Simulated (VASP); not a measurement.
The system is LiGaO4.

```
Li Ga O
1.0
     3.37295    0.00000    0.00000
     0.00000    3.37295    0.00000
     0.00000    0.00000    4.77007
Li Ga O
1 1 4
Cartesian
  0.0000 0.0000 0.0000
  1.6865 1.6865 2.3850
  1.6865 0.0000 1.1925
  0.0000 1.6865 3.5776
  1.6865 0.0000 3.5776
  0.0000 1.6865 1.1925
```

| Quantity | Value |
| --- | --- |
| Program | VASP 6.6.1 |
| Task | relaxation of cell and atoms |
| Functional | PBE |
| Potentials or basis | VASP PAW PBE potentials, release 64 (Li_sv, Ga_d, O) |
| Cutoff | 600 eV |
| k mesh | 6 × 6 × 4 |
| Occupations | gaussian, width 0.1 eV |
| Spin | no spin polarisation |

At the start: pressure 4.4 GPa; volume 9.04 Å³/atom.

**Question.** How do energy, volume and symmetry change on relaxing?

**Answer.** Over 24 steps the energy falls by 99.3 meV/atom and the volume is 9.45 Å³/atom (+4.5 %); space group P4/mmm (No. 123, to 0.1 Å) before and after.

Step by step:
| step | energy change (eV) | largest force (eV/Å) | pressure (GPa) | volume (Å³) |
| --- | --- | --- | --- | --- |
| 1 | 0.0000 | 0.1727 | 4.37 | 54.27 |
| 2 | -0.0309 | 0.2298 | -0.32 | 56.23 |
| 3 | -0.0311 | 0.2348 | -0.73 | 56.39 |
| 4 | -0.0411 | 0.1046 | -0.31 | 56.52 |
| 5 | -0.0449 | 0.0234 | 0.13 | 56.65 |
| 6 | -0.0449 | 0.0380 | 0.14 | 56.66 |
| 7 | -0.0511 | 0.0721 | 0.06 | 56.79 |
| 8 | -0.0919 | 0.1725 | -0.46 | 57.15 |
| 9 | -0.2307 | 0.3156 | -1.33 | 57.80 |
| 10 | -0.5078 | 0.3781 | -2.51 | 58.82 |
| 11 | 0.1395 | 0.1794 | -1.82 | 59.75 |
| 12 | -0.5259 | 0.4548 | -2.18 | 59.03 |
| 13 | -0.5302 | 0.4423 | -2.26 | 59.13 |
| 14 | -0.5314 | 0.4269 | -2.28 | 59.15 |
| 15 | -0.5318 | 0.4084 | -2.33 | 59.16 |
| 16 | -0.5338 | 0.4055 | -2.27 | 59.12 |
| 17 | -0.5396 | 0.3924 | -2.10 | 58.97 |
| 18 | -0.5502 | 0.3666 | -1.72 | 58.67 |
| 19 | -0.5679 | 0.3135 | -0.95 | 58.09 |
| 20 | -0.5885 | 0.2058 | 0.71 | 56.93 |
| 21 | -0.5663 | 0.0284 | 4.56 | 54.65 |
| 22 | -0.5908 | 0.1574 | 1.69 | 56.36 |
| 23 | -0.5951 | 0.0512 | 0.51 | 56.60 |
| 24 | -0.5957 | 0.0023 | 0.00 | 56.72 |

Final structure:
```
Li Ga O
1.0
     3.16307    0.00000    0.00000
     0.00000    3.16307    0.00000
     0.00000    0.00000    5.66967
Li Ga O
1 1 4
Direct
  0.00000 0.00000 0.00000
  0.50000 0.50000 0.50000
  0.50000 0.00000 0.26312
  0.00000 0.50000 0.73688
  0.50000 0.00000 0.73688
  0.00000 0.50000 0.26312
```

Caveat: the cutoff is under 1.25 times the usual one of these potentials, so pressure, stress and relaxed cells hold a basis-set (Pulay) error; a cell axis changed by over 15 % at a fixed basis, so the end point is rough.

The PBE cell relaxation behind this (6 atoms in its input) took 10 min on one MPI rank of Intel Xeon Platinum 8375C (Ice Lake). Launch command: `mpirun -np 1 vasp_std > vasp.out`. The host was shared, so the time is rough.
